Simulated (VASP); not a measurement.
# Y (P6_3/mmc) in VASP: relaxation of cell and atoms with PBE

Aim: the relaxation of cell and atoms of Y with PBE.

All numbers are computed with VASP 6.6.1; they aren't measurements. Logs are shortened: lines on timing, memory, paths and dates and some standing lists are left out, and cuts for length are marked.

### Step 1. The cell of the first run

Symmetry: P6_3/mmc, No. 194, hexagonal system. Conventional cell: a = 3.608 Å, b = 3.608 Å, c = 5.845 Å, α = 90.00°, β = 90.00°, γ = 120.00°. Y (site symmetry -6m2) has 12 Y at 3.59 to 3.61 Å within 4.7 Å.

### Step 2. Relaxation of cell and atoms, PBE, non-collinear spin, zero start, spin-orbit coupling

INCAR

```
  PREC = Accurate
  ENCUT = 500
  EDIFF = 1E-7
  ISMEAR = -1
  SIGMA = 0.05
  LREAL = False
  LASPH = True
  NELM = 200
  ALGO = Normal
  ISIF = 3
  LWAVE = False
  LCHARG = False
  MAGMOM = 0 0 0 0 0 0
  LORBIT = 11
  LSORBIT = True
  GGA_COMPAT = False
  LORBMOM = True
  LMAXMIX = 4
  GGA = PE
  IBRION = 2
  NSW = 60
  EDIFFG = -0.005
  NELMIN = 4
  KPAR = 4
```

KPOINTS

```
regular mesh
0
Gamma
  13 13 7
```

POSCAR

```
Y
1.0
    3.6077462290      0.0000000000      0.0000000000
   -1.8038731145      3.1243998848      0.0000000000
    0.0000000000      0.0000000000      5.8445488911
Y
2
Direct
    0.3333333333      0.6666666667      0.2500000000
    0.6666666667      0.3333333333      0.7500000000
```

Potentials or basis: VASP PAW PBE potentials, release 64 (Y_sv).

Run with:

```console
> cat potpaw_PBE.64/Y_sv/POTCAR > POTCAR
> mpirun -np 4 vasp_ncl > vasp.out
```

OUTCAR:

```text
PREC = Accurate
   ENCUT = 500
   EDIFF = 1E-7
   ISMEAR = -1
   LREAL = False
   LASPH = True
   NELM = 200
   ISIF = 3
   LORBIT = 11
   LSORBIT = True
   GGA = PE
   IBRION = 2
   NSW = 60
   EDIFFG = -0.005
   NELMIN = 4

 ion  position               nearest neighbor table
   1  0.333  0.667  0.250-   2 3.59   2 3.59   2 3.59   2 3.59   2 3.59   2 3.59
   2  0.667  0.333  0.750-   1 3.59   1 3.59   1 3.59   1 3.59   1 3.59   1 3.59

  LATTYP: Found a hexagonal cell.
 ALAT       =     3.6077462290
 C/A-ratio  =     1.6200000000

  Lattice vectors:

 A1 = (   3.6077462290,   0.0000000000,   0.0000000000)
 A2 = (  -1.8038731145,   3.1243998848,   0.0000000000)
 A3 = (   0.0000000000,   0.0000000000,   5.8445488911)

Analysis of symmetry for initial positions (statically):
=====================================================================
 Subroutine PRICEL returns:
 Original cell was already a primitive cell.

 Routine SETGRP: Setting up the symmetry group for a
 hexagonal supercell.

 Subroutine GETGRP returns: Found 24 space group operations
 (whereof 12 operations were pure point group operations)
 out of a pool of 24 trial point group operations.

The static configuration has the point symmetry D_3d.
 The point group associated with its full space group is D_6h.

Analysis of symmetry for dynamics (positions and initial velocities):
=====================================================================
 Subroutine PRICEL returns:
 Original cell was already a primitive cell.

 Routine SETGRP: Setting up the symmetry group for a
 hexagonal supercell.

 Subroutine GETGRP returns: Found 24 space group operations
 (whereof 12 operations were pure point group operations)
 out of a pool of 24 trial point group operations.

The dynamic configuration has the point symmetry D_3d.
 The point group associated with its full space group is D_6h.

Analysis of structural, dynamic, and magnetic symmetry:
=====================================================================
 Subroutine PRICEL returns:
 Original cell was already a primitive cell.

 Routine SETGRP: Setting up the symmetry group for a
 hexagonal supercell.

 Subroutine GETGRP returns: Found 24 space group operations
 (whereof 12 operations were pure point group operations)
 out of a pool of 24 trial point group operations.

The overall configuration has the point symmetry D_3d.
 The point group associated with its full space group is D_6h.

 Subroutine INISYM returns: Found 24 space group operations
 (whereof 12 operations are pure point group operations),
 and found     1 'primitive' translations

----------------------------------------------------------------------------------------

                                     Primitive cell

  volume of cell :      65.8800

  direct lattice vectors                    reciprocal lattice vectors
     3.607746229  0.000000000  0.000000000     0.277181358  0.160030732  0.000000000
    -1.803873114  3.124399885  0.000000000     0.000000000  0.320061464  0.000000000
     0.000000000  0.000000000  5.844548891     0.000000000  0.000000000  0.171099604

  length of vectors
     3.607746229  3.607746229  5.844548891     0.320061464  0.320061464  0.171099604

  position of ions in fractional coordinates (direct lattice)
     0.333333333  0.666666667  0.250000000
     0.666666667  0.333333333  0.750000000

  ion indices of the primitive-cell ions
   primitive index   ion index
                 1           1
                 2           2

----------------------------------------------------------------------------------------

 KPOINTS: regular mesh

Automatic generation of k-mesh.
 Grid dimensions read from file:
 generate k-points for:   13   13    7

 Generating k-lattice:

  Cartesian coordinates                     Fractional coordinates (reciprocal lattice)
     0.021321643  0.012310056  0.000000000     0.076923077  0.000000000  0.000000000
     0.000000000  0.024620113  0.000000000     0.000000000  0.076923077  0.000000000
     0.000000000  0.000000000  0.024442801     0.000000000  0.000000000  0.142857143

  Length of vectors
     0.024620113  0.024620113  0.024442801

  Shift w.r.t. Gamma in fractional coordinates (k-lattice)
     0.000000000  0.000000000  0.000000000

 Subroutine IBZKPT returns following result:
 ===========================================

 Found     84 irreducible k-points:
[... 68 lines left out ...]
  Fermi-wavevector in a.u.,A,eV,Ry     =   1.135790  2.146331 17.551759  1.290018
  Thomas-Fermi vector in A             =   2.272494
   LORBIT       =     11    0 simple, 1 ext, 2 COOP (PROOUT), +10 PAW based schemes
   GGA     = PE    functional components
   LHFCALC =     F    Hartree Fock is set to
   AEXX    =    0.0000 exact exchange contribution
   IVDW    =     0    specifies the selected vdW correction
   LEPSILON=     F    determine dielectric tensor
   LRPA    =     F    only Hartree local field effects (RPA)
 conjugate gradient relaxation of ions
  energy-cutoff  :      500.00
  volume of cell :       65.88
 maximum number of plane-waves:      3438
 NGX is ok and might be reduce to    28

--------------------------------------- Ionic step        1  -------------------------------------------

 number of electron      22.0000000 magnetization       0.0000000      0.0000000      0.0000000

 number of electron      22.0000000 magnetization      -0.0000000      0.0000000      0.0000000

 number of electron      22.0000000 magnetization      -0.0000000      0.0000000     -0.0000000

 Free energy of the ion-electron system (eV)
  ---------------------------------------------------
  ext. energy  EPLUGINS =         0.00000000
  ---------------------------------------------------
  free energy    TOTEN  =       -12.96583533 eV

  energy without entropy =      -12.92864620  energy(sigma->0) =      -12.94724077

------------------------ aborting loop because EDIFF is reached ----------------------------------------

  FORCE on cell =-STRESS in cart. coord.  units (eV):
  Direction    XX          YY          ZZ          XY          YZ          ZX
  --------------------------------------------------------------------------------------
  -------------------------------------------------------------------------------------
  Total        0.2246951      0.2246951     -0.6878778      0.0000000      0.0000000      0.0000000
  in kB        5.4645032      5.4645032    -16.7289336      0.0000000      0.0000000      0.0000000
  external PRESSURE =      -1.9333091 kB  Pullay stress =       0.0000000 kB
[... 187 lines left out ...]
 number of electron      22.0000000 magnetization      -0.0000000      0.0000000     -0.0000000

 number of electron      22.0000000 magnetization      -0.0000000     -0.0000000     -0.0000000

 Free energy of the ion-electron system (eV)
  ---------------------------------------------------
  ext. energy  EPLUGINS =         0.00000000
  ---------------------------------------------------
  free energy    TOTEN  =       -12.97881547 eV

  energy without entropy =      -12.94407957  energy(sigma->0) =      -12.96144752

 E-fermi :   3.0040     XC(G=0):  -9.4324

 val. band max:        3.0037005449   @ k =   0.3077   0.0769   0.4286
 cond. band min:       3.0111791694   @ k =   0.3077   0.2308   0.2857
 fundamental gap:      0.0074786246
 Fermi energy:         3.0039994339

 k-point     1 :       0.0000    0.0000    0.0000
  band No.  band energies     occupation
      1     -39.6845      1.00000
      2     -39.6845      1.00000
      3     -39.6082      1.00000
      4     -39.6082      1.00000
      5     -20.6269      1.00000
      6     -20.6269      1.00000
[... 781 lines left out ...]
     29       5.0106      0.00000
     30       5.0106      0.00000

 [... further k-points ...]

------------------------ aborting loop because EDIFF is reached ----------------------------------------

  FORCE on cell =-STRESS in cart. coord.  units (eV):
  Direction    XX          YY          ZZ          XY          YZ          ZX
  --------------------------------------------------------------------------------------
  -------------------------------------------------------------------------------------
  Total       -0.0009865     -0.0009865      0.0009149      0.0000000      0.0000000      0.0000000
  in kB       -0.0240933     -0.0240933      0.0223444      0.0000000      0.0000000      0.0000000
  external PRESSURE =      -0.0086141 kB  Pullay stress =       0.0000000 kB
[... 17 lines left out ...]
  FREE ENERGIE OF THE ION-ELECTRON SYSTEM (eV)
  ---------------------------------------------------
  free  energy   TOTEN  =       -12.9788154698 eV

  energy  without entropy=      -12.9440795723  energy(sigma->0) =      -12.96144752

 reached required accuracy - stopping structural energy minimisation

 orbital moment (x)

 # of ion     p       d       f       tot
 ------------------------------------------------
  1        -0.000   0.000  -0.000  -0.000
  2        -0.000  -0.000  -0.000  -0.000
 ------------------------------------------------
           -0.000   0.000  -0.000  -0.000

 orbital moment (y)

 # of ion     p       d       f       tot
 ------------------------------------------------
  1        -0.000  -0.000  -0.000  -0.000
  2        -0.000   0.000  -0.000  -0.000
 ------------------------------------------------
           -0.000  -0.000  -0.000  -0.000

 orbital moment (z)

 # of ion     p       d       f       tot
 ------------------------------------------------
  1         0.000   0.000   0.000   0.000
  2         0.000   0.000   0.000   0.000
 ------------------------------------------------
            0.000   0.000   0.000   0.000

 Spin-Orbit-Coupling matrix elements

 Ion:    1  E_soc:     -0.0979721
 l=   1
     0.0000000    -0.0162024    -0.0161439
    -0.0162024     0.0000000    -0.0162024
    -0.0161439    -0.0162024     0.0000000
 l=   2
     0.0000000    -0.0000248     0.0000000    -0.0000248    -0.0001127
    -0.0000248     0.0000000    -0.0000985    -0.0000285    -0.0000248
     0.0000000    -0.0000985     0.0000000    -0.0000985     0.0000000
    -0.0000248    -0.0000285    -0.0000985     0.0000000    -0.0000248
    -0.0001127    -0.0000248     0.0000000    -0.0000248     0.0000000
 l=   3
     0.0000000     0.0000000     0.0000000     0.0000000     0.0000000     0.0000000     0.0000000
     0.0000000     0.0000000     0.0000000     0.0000000     0.0000000    -0.0000000     0.0000000
     0.0000000     0.0000000     0.0000000     0.0000000     0.0000000     0.0000000     0.0000000
     0.0000000     0.0000000     0.0000000     0.0000000     0.0000000     0.0000000     0.0000000
     0.0000000     0.0000000     0.0000000     0.0000000     0.0000000     0.0000000     0.0000000
     0.0000000    -0.0000000     0.0000000     0.0000000     0.0000000     0.0000000     0.0000000
     0.0000000     0.0000000     0.0000000     0.0000000     0.0000000     0.0000000     0.0000000

 Ion:    2  E_soc:     -0.0979721
 l=   1
     0.0000000    -0.0162024    -0.0161439
    -0.0162024     0.0000000    -0.0162024
    -0.0161439    -0.0162024     0.0000000
 l=   2
     0.0000000    -0.0000248     0.0000000    -0.0000248    -0.0001127
    -0.0000248     0.0000000    -0.0000985    -0.0000285    -0.0000248
     0.0000000    -0.0000985     0.0000000    -0.0000985     0.0000000
    -0.0000248    -0.0000285    -0.0000985     0.0000000    -0.0000248
    -0.0001127    -0.0000248     0.0000000    -0.0000248     0.0000000
 l=   3
     0.0000000     0.0000000     0.0000000     0.0000000     0.0000000     0.0000000     0.0000000
     0.0000000     0.0000000     0.0000000     0.0000000     0.0000000    -0.0000000     0.0000000
     0.0000000     0.0000000     0.0000000     0.0000000     0.0000000     0.0000000     0.0000000
     0.0000000     0.0000000     0.0000000     0.0000000     0.0000000     0.0000000     0.0000000
     0.0000000     0.0000000     0.0000000     0.0000000     0.0000000     0.0000000     0.0000000
     0.0000000    -0.0000000     0.0000000     0.0000000     0.0000000     0.0000000     0.0000000
     0.0000000     0.0000000     0.0000000     0.0000000     0.0000000     0.0000000     0.0000000

 total charge

# of ion       s       p       d       f       tot
--------------------------------------------------
    1        2.280   6.234   0.917   0.006   9.437
    2        2.280   6.234   0.917   0.006   9.437
--------------------------------------------------
tot          4.559  12.468   1.834   0.013  18.874

 magnetization (x)

# of ion       s       p       d       f       tot
--------------------------------------------------
    1        0.000   0.000   0.000   0.000   0.000
    2        0.000   0.000   0.000   0.000   0.000
--------------------------------------------------
tot          0.000   0.000   0.000   0.000   0.000

 magnetization (y)

# of ion       s       p       d       f       tot
--------------------------------------------------
    1        0.000   0.000  -0.000   0.000   0.000
    2        0.000   0.000  -0.000   0.000   0.000
--------------------------------------------------
tot          0.000   0.000  -0.000   0.000   0.000

 magnetization (z)

# of ion       s       p       d       f       tot
--------------------------------------------------
    1        0.000   0.000   0.000   0.000   0.000
    2        0.000   0.000   0.000   0.000   0.000
--------------------------------------------------
tot          0.000   0.000   0.000   0.000   0.000
```

Wall time 13 min (4 MPI ranks of Intel Xeon Platinum 8259CL at 2.50GHz (Skylake/Cascade Lake), shared host); peak memory 0.52 GiB.

What came out:

- Free energy: -12.9788 eV
- Relaxed volume: 32.80 Å³/atom
- Relaxed cell: a = 3.653 Å, b = 3.653 Å, c = 5.678 Å, α = 90.00°, β = 90.00°, γ = 120.00°
- Space group after relaxing (to 0.1 Å): P6_3/mmc (No. 194)
- Energy gained by relaxing: 6.5 meV/atom
- Ionic steps: 6
- Pressure after relaxing: 0.0 GPa
- Net moment: 0.00 μB per cell
- Valence electrons inside the program's atomic spheres: Y 9.44

Step by step:
```
step  energy change (eV)  largest force (eV/Å)  pressure (GPa)  volume (Å³)
   1              0.0000                0.0000           -0.19        65.88
   2             -0.0102                0.0000            0.06        65.49
   3             -0.0126                0.0000            0.26        65.20
   4             -0.0126                0.0000            0.27        65.18
   5             -0.0129                0.0000           -0.09        65.74
   6             -0.0130                0.0000            0.00        65.60
```

Final structure:
```xyz
2
Lattice="3.6525 0.0000 0.0000 -1.8263 3.1632 0.0000 0.0000 0.0000 5.6780" Properties=species:S:1:pos:R:3 pbc="T T T"
Y     0.0000    2.1088    1.4195
Y     1.8263    1.0544    4.2585
```

Moments on the atoms (μB; x, y, z):
```
Y   0.00 0.00 0.00
Y   0.00 0.00 0.00
```
